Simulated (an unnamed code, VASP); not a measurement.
Sc5Te: VASP beside the unnamed code

Contents of INCAR:

```
PREC = Accurate
ENCUT = 600
EDIFF = 1E-7
ISMEAR = 0
SIGMA = 0.1
LREAL = F
LASPH = T
NELM = 80
ALGO = Fast
ISIF = 3
LWAVE = F
LCHARG = F
GGA = PE
IBRION = 2
NSW = 100
EDIFFG = -0.01
```

Contents of KPOINTS:

```
Automatic mesh
0
Gamma
  10 10 4
```

The input POSCAR:

```
Sc5Te
1.0
    3.7780069170      0.0000000000      0.0000000000
    0.0000000000      3.7780069170      0.0000000000
    0.0000000000      0.0000000000     10.0728787094
Sc Te
5 1
Direct
    0.5000000000      0.5000000000      0.3320643633
    0.5000000000      0.5000000000      0.6679356367
    0.0000000000      0.0000000000      0.1568729725
    0.0000000000      0.0000000000      0.8431270275
    0.0000000000      0.0000000000      0.5000000000
    0.5000000000      0.5000000000      0.0000000000
```

Input for the unnamed code:

```yaml
crystal:
  lattice:
    - [3.778006917, 0.0, 0.0]
    - [0.0, 3.778006917, 0.0]
    - [0.0, 0.0, 10.0728787094]
  atoms:
    - { symbol: Sc, position: [0.5, 0.5, 0.3320643633] }
    - { symbol: Sc, position: [0.5, 0.5, 0.6679356367] }
    - { symbol: Sc, position: [0.0, 0.0, 0.1568729725] }
    - { symbol: Sc, position: [0.0, 0.0, 0.8431270275] }
    - { symbol: Sc, position: [0.0, 0.0, 0.5] }
    - { symbol: Te, position: [0.5, 0.5, 0.0] }
basis:
  ecutwfc: 420
kpoints:
  mp_grid: { grid: [10, 10, 4] }
hamiltonian:
  xc: pbe
scf:
  occupations: { method: gaussian, width: 0.1 }
output:
  forces: true
  stress: true
  eigenvalues: true
  write_density: true
  write_potential: true
  elf: true
  volumetric_format: npy
relax:
  adjacent_minimum: "off"
  f_tol: 0.01
  max_steps: 80
  cell: { stress_tol: 0.05 }
```

Change from the starting cell: species swapped into the Hf5Pb type (P4/mmm, No. 123).

Alike in both runs: task relaxation of cell and atoms; functional PBE; k mesh 10 × 10 × 4; occupations gaussian, width 0.1 eV; no spin polarisation.

|  | VASP | unnamed code |
| --- | --- | --- |
| version | VASP 6.6.1 | unnamed code |
| potentials or method | VASP PAW PBE potentials, release 64 (Sc_sv, Te) | scalar-relativistic, plane waves, PAW |
| plane-wave cutoff (eV) | 600 | 420 |
| valence electrons in the cell | 61 | 71 |

```tsv
	VASP	unnamed code	unnamed code less VASP
gap on the k mesh at the Fermi level, each at its own relaxed structure (eV)	none	none	-
relaxed volume (Å³/atom)	24.03	24.00	-0.034
relaxed length of the cell vector where the two differ most in proportion (Å)	3.790	3.787	-0.0029
```

A gap of «none» marks a metal or a gap that the smearing closes. VASP's potentials hold 61 valence electrons a cell and the unnamed code's 71, so a difference there can come from the potentials and not from the codes.

Neither program's run includes spin-orbit coupling.

Run times:

|  | VASP | unnamed code |
| --- | --- | --- |
| wall time | not given | 135 s |
| run on | 1 core | 1 thread |
| processor | Intel Xeon 8259CL | Arm Neoverse V1 |
| launch command | `mpirun -np 1 vasp_std > vasp.out` | `dft run input.yaml --threads 1 --pin off --max-ram 2560MiB --backend cpu --events-out ev --progress --plain --runs-dir out` |

Each run was timed once on a shared host, so it is rough. The unnamed code's time covers its whole relaxation, of 4 steps. The unnamed code was a development build. These times show the scale of the cost.
